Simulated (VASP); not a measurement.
Wanted: the native input for a VASP 6.6.1 run.

| Property | Result |
| --- | --- |
| Task | electric field gradients |
| Functional | PBEsol |
| Potentials or basis | VASP PAW PBE potentials, release 64 (Sb) |
| Cutoff | 400 eV |
| k mesh | 19 × 19 × 19 |
| Occupations | fermi-dirac, width 0.05 eV |
| Spin | no spin polarisation |
| Dipole correction | no |
| Further INCAR settings | ALGO = Normal; EDIFF = 1e-08; NBANDS = 8 |

The structure of Sb lies in POSCAR:

```
Sb
1.0
   -1.5050000000      1.5050000000      2.5048000000
    1.5050000000     -1.5050000000      2.5048000000
    1.5050000000      1.5050000000     -2.5048000000
Sb
1
Direct
    0.0000000000      0.0000000000      0.0000000000
```

This cell differs from its parent crystal: zz strain of +1 %.

The input as run:

INCAR

```
SYSTEM = Sb
PREC = Accurate
ENCUT = 400
EDIFF = 1E-8
ISMEAR = -1
SIGMA = 0.05
LREAL = .FALSE.
LASPH = .TRUE.
NELM = 120
ALGO = Normal
ISIF = 2
LWAVE = .FALSE.
LCHARG = .FALSE.
GGA = PS
LEFG = .TRUE.
NBANDS = 8
GGA_COMPAT = .FALSE.
```

KPOINTS

```
regular mesh
0
G
  19 19 19
  0 0 0
```

Potentials or basis: VASP PAW PBE potentials, release 64 (Sb).

The run is started by

```sh
$ cat potpaw_PBE.64/Sb/POTCAR > POTCAR
$ mpirun -np 1 vasp_std > vasp.out
```

It gave:

```yaml
Pressure: 14.2 GPa
Band_gap_on_the_k_mesh: zero (an odd number of electrons rules out a gap without spin polarisation)
Largest_electric_field_gradient_by_atom: Sb +40.8 V/Å²
```

Caveat: the cell differs from its parent crystal (zz strain of +1 %); the cell stands under pressure; without QUAD_EFG the Cq values of the log hold for a quadrupole moment of 1 mb, not for the nuclei; the PAW data sets were made with another functional, which shifts forces and pressure a little; spin-orbit coupling is left out, which moves the levels of the heavy elements; an odd number of electrons without spin polarisation forces a metal; a magnetic or distorted state may lie lower.

Wall time 82 s on 1 thread of Intel Xeon 8259CL (shared host), peak memory 0.19 GiB.
